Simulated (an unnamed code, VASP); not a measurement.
# Two plane-wave programs on Ga3BAs4

```
Ga B As
1.0
    -2.75822    2.75822    5.47415
     2.75822   -2.75822    5.47415
     2.75822    2.75822   -5.47415
Ga B As
3 1 4
Direct
  0.00000 0.00000 0.00000
  0.25000 0.75000 0.50000
  0.75000 0.25000 0.50000
  0.50000 0.50000 0.00000
  0.60562 0.60562 0.44069
  0.16493 0.16493 0.55931
  0.83507 0.39438 0.00000
  0.39438 0.83507 0.00000
```

Alike in both runs: task relaxation of cell and atoms; functional PBE; k mesh 8 × 8 × 8; occupations gaussian, width 0.02 eV; no spin polarisation.

|  | VASP | unnamed code |
| --- | --- | --- |
| version | VASP 6.6.1 | unnamed code |
| potentials or method | VASP PAW PBE potentials, release 64 (Ga_d, B, As) | scalar-relativistic, plane waves, PAW |
| plane-wave cutoff (eV) | 600 | 420 |
| valence electrons in the cell | 62 | 102 |

```tsv
	VASP	unnamed code	unnamed code less VASP
gap on the k mesh at the Fermi level, each at its own relaxed structure (eV)	0.65	0.66	+0.015
relaxed volume (Å³/atom)	20.90	20.84	-0.061
relaxed length of the cell vector where the two differ most in proportion (Å)	6.730	6.723	-0.0065
```

VASP's potentials hold 62 valence electrons a cell and the unnamed code's 102, so a difference there can come from the potentials and not from the codes.

Time and hardware:

- unnamed code: 7.3 min of wall time on 1 thread of an Intel Xeon at 2.5 GHz (Skylake/Cascade Lake), started by `dft run input.yaml --threads 1 --pin off --max-ram 2560MiB --backend cpu --events-out ev --progress --plain --runs-dir out`.

Each time is that of a single run on a host shared with other jobs, which can slow it. The unnamed code's time covers its whole relaxation, of 3 steps. The unnamed code was a development build.
